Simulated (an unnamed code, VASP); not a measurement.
## Ta4O: VASP beside the unnamed code

The input INCAR:

```
PREC = Accurate
ENCUT = 600
EDIFF = 1E-6
ISMEAR = 0
SIGMA = 0.1
LREAL = False
LASPH = True
NELM = 60
ALGO = Normal
ISIF = 3
LWAVE = False
LCHARG = False
GGA = PS
IBRION = 2
NSW = 100
EDIFFG = -0.05
```

File KPOINTS:

```
regular mesh
0
Gamma
  6 6 4
```

File POSCAR:

```
Ta4O
1.0
    3.2574970000      0.0000000000      0.0000000000
    0.0000000000      3.2574970000      0.0000000000
    0.0000000000      0.0000000000      7.4093410000
Ta O
4 1
Direct
    0.0000000000      0.0000000000      0.5000000000
    0.5000000000      0.5000000000      0.7831580000
    0.5000000000      0.5000000000      0.2168420000
    0.0000000000      0.0000000000      0.0000000000
    0.5000000000      0.5000000000      0.5000000000
```

Input for the unnamed code:

```yaml
crystal:
  lattice:
    - [3.257497, 0.0, 0.0]
    - [0.0, 3.257497, 0.0]
    - [0.0, 0.0, 7.409341]
  atoms:
    - { symbol: Ta, position: [0.0, 0.0, 0.5] }
    - { symbol: Ta, position: [0.5, 0.5, 0.783158] }
    - { symbol: Ta, position: [0.5, 0.5, 0.216842] }
    - { symbol: Ta, position: [0.0, 0.0, 0.0] }
    - { symbol: O, position: [0.5, 0.5, 0.5] }
basis:
  ecutwfc: 420
kpoints:
  mp_grid: { grid: [6, 6, 4] }
hamiltonian:
  xc: pbesol
scf:
  occupations: { method: gaussian, width: 0.1 }
output:
  forces: true
  stress: true
  eigenvalues: true
relax:
  adjacent_minimum: "off"
  f_tol: 0.05
  max_steps: 80
  cell: { stress_tol: 0.5 }
```

Alike in both runs: task relaxation of cell and atoms; functional PBEsol; k mesh 6 × 6 × 4; occupations gaussian, width 0.1 eV; no spin polarisation.

|  | VASP | unnamed code |
| --- | --- | --- |
| version | VASP 6.6.1 | unnamed code |
| potentials or method | VASP PAW PBE potentials, release 64 (Ta_pv, O) | scalar-relativistic, plane waves, PAW |
| plane-wave cutoff (eV) | 600 | 420 |
| valence electrons in the cell | 50 | 58 |

|  | VASP | unnamed code | unnamed code less VASP |
| --- | --- | --- | --- |
| gap on the k mesh at the Fermi level, each at its own relaxed structure (eV) | none | none | - |
| relaxed volume (Å³/atom) | 15.19 | 15.14 | -0.043 |
| relaxed length of the cell vector where the two differ most in proportion (Å) | 3.209 | 3.203 | -0.0055 |

VASP's potentials were made for PBE, not for PBEsol. A gap of «none» marks a metal or a gap that the smearing closes. VASP's potentials hold 50 valence electrons a cell and the unnamed code's 58, so a difference there can come from the potentials and not from the codes.

Spin-orbit coupling is off throughout.

Cost of the runs:

|  | VASP | unnamed code |
| --- | --- | --- |
| wall time | not given | 3.8 s |
| run on | 1 core | 2 threads |
| processor | Intel Xeon 8259CL | AMD EPYC 9R45 (Zen 5) |
| launch command | `mpirun -np 1 vasp_std > vasp.out` | `dft run input.yaml --threads 2 --pin off --max-ram 5120MiB --backend cpu --events-out ev --progress --plain --runs-dir out` |

Each time is that of a single run on a host shared with other jobs, which can slow it. The unnamed code's time covers its whole relaxation, of 5 steps. The unnamed code was a development build. These times show the scale of the cost.
